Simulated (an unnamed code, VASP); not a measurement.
Sn: VASP beside the unnamed code

```
CELL_PARAMETERS angstrom
0.00000 3.36027 3.36027
3.36027 0.00000 3.36027
3.36027 3.36027 0.00000
ATOMIC_POSITIONS crystal
Sn 0.00000 0.00000 0.00000
Sn 0.25000 0.25000 0.25000
```

Alike in both runs: task single point; functional PBE; k mesh 12 × 12 × 12; occupations gaussian, width 0.1 eV; no spin polarisation.

```csv
,VASP,unnamed code
version,VASP 6.6.1,unnamed code
potentials or method,"VASP PAW PBE potentials, release 64 (Sn_d)","scalar-relativistic, plane waves, PAW"
plane-wave cutoff (eV),520,420
valence electrons in the cell,28,28
```

```tsv
	VASP	unnamed code	unnamed code less VASP
gap on the k mesh at the Fermi level (eV)	none	none	-
pressure (GPa)	-1.0	-1.0	+0.06
```

A gap of «none» marks a metal or a gap that the smearing closes.

How long it took:

|  | VASP | unnamed code |
| --- | --- | --- |
| wall time | not given | 6.2 s |
| run on | 1 core | 1 thread |
| processor | Intel Xeon 6975P-C (Granite Rapids) | Arm Neoverse V1 |
| launch command | `mpirun -np 1 vasp_std > vasp.out` | `dft run input.yaml --threads 1 --pin off --max-ram 2560MiB --backend cpu --events-out ev --progress --plain --runs-dir out` |

Each run was timed once on a host shared with other jobs, which can slow it. A time includes anything else that the run computed. The unnamed code was a development build.
